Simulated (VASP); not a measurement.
## BN: relaxation of cell and atoms with r2SCAN

The system is BN.

```
B N
1.0
     2.37242    0.00000    0.00000
    -1.18621    2.05458    0.00000
     0.00000    0.00000    4.68761
B N
2 2
Direct
  0.33333 0.66667 0.25000
  0.66667 0.33333 0.75000
  0.33333 0.66667 0.75000
  0.66667 0.33333 0.25000
```

```yaml
Program: VASP 6.6.1
Task: relaxation of cell and atoms
Functional: r2SCAN
Potentials_or_basis: VASP PAW PBE potentials, release 64 (B, N)
Cutoff: 600 eV
k_mesh: 12 × 12 × 6
Occupations: gaussian, width 0.02 eV
Spin: no spin polarisation
Target_pressure: 90 GPa
Dipole_correction: no
Further_INCAR_settings: ALGO = Normal; EDIFF = 1e-06; IBRION = 2; EDIFFG = -0.008; NSW = 70; ISIF = 3
```

```json
{
  "Relaxed volume": "5.52 Å³/atom",
  "Relaxed cell": "a = 2.408 Å, b = 2.408 Å, c = 4.393 Å, α = 90.00°, β = 90.00°, γ = 120.00°",
  "Space group after relaxing (to 0.1 Å)": "P6_3/mmc (No. 194)",
  "Energy change on relaxing (the run minimises the enthalpy)": "+72.7 meV/atom",
  "Ionic steps": "10",
  "Pressure after relaxing": "90.0 GPa",
  "Band gap on the k mesh": "4.28 eV (least direct gap 5.58 eV)"
}
```

Stress tensor (GPa, compression positive):
```
90.10  0.00  0.00
 0.00 90.10  0.00
 0.00  0.00 89.95
```

The path:
| step | energy change (eV) | largest force (eV/Å) | pressure (GPa) | volume (Å³) |
| --- | --- | --- | --- | --- |
| 1 | 0.0000 | 0.0000 | 96.00 | 22.85 |
| 2 | -0.3601 | 0.0000 | 53.83 | 23.52 |
| 3 | -0.2615 | 0.0000 | 74.56 | 23.17 |
| 4 | 0.3996 | 0.0000 | 92.46 | 21.87 |
| 5 | 0.2883 | 0.0000 | 89.45 | 22.07 |
| 6 | 0.2759 | 0.0000 | 89.12 | 22.09 |
| 7 | 0.2947 | 0.0000 | 91.18 | 22.05 |
| 8 | 0.2817 | 0.0000 | 89.77 | 22.08 |
| 9 | 0.2816 | 0.0000 | 89.76 | 22.08 |
| 10 | 0.2908 | 0.0000 | 90.05 | 22.06 |

Final structure:
```
CELL_PARAMETERS angstrom
2.40807 0.00000 0.00000
-1.20403 2.08545 0.00000
0.00000 0.00000 4.39300
ATOMIC_POSITIONS crystal
B 0.33333 0.66667 0.25000
B 0.66667 0.33333 0.75000
N 0.33333 0.66667 0.75000
N 0.66667 0.33333 0.25000
```

Levels at points of the mesh, in eV from the valence-band top:
| k point | band 4 | band 5 | band 6 | band 7 | band 8 | band 9 | band 10 | band 11 | band 12 |
| --- | --- | --- | --- | --- | --- | --- | --- | --- | --- |
| (0.00, 0.00, 0.00) | -3.13 | -3.13 | -2.14 | -2.14 | -0.86 | 10.87 | 10.87 | 11.29 | 12.65 |
| (0.50, 0.00, 0.00) | -10.65 | -6.63 | -5.80 | -5.24 | -2.00 | 5.95 | 8.89 | 10.20 | 12.12 |
| (0.00, 0.00, 0.50) | -6.60 | -2.65 | -2.65 | -2.65 | -2.65 | 11.64 | 11.64 | 11.64 | 11.64 |
| (0.50, 0.00, 0.50) | -11.66 | -5.98 | -5.98 | -2.13 | -2.13 | 4.90 | 4.90 | 10.54 | 10.54 |

Run time: 9.5 min on 1 thread of Intel(R) Xeon(R) 6975P-C (Granite Rapids), on a shared host, peak memory 0.15 GiB.

Caveat: the cell is relaxed towards a set pressure, so the run minimises the enthalpy, not the energy; the PAW data sets were made with another functional, which shifts forces and pressure a little. A k mesh can miss the band edges.
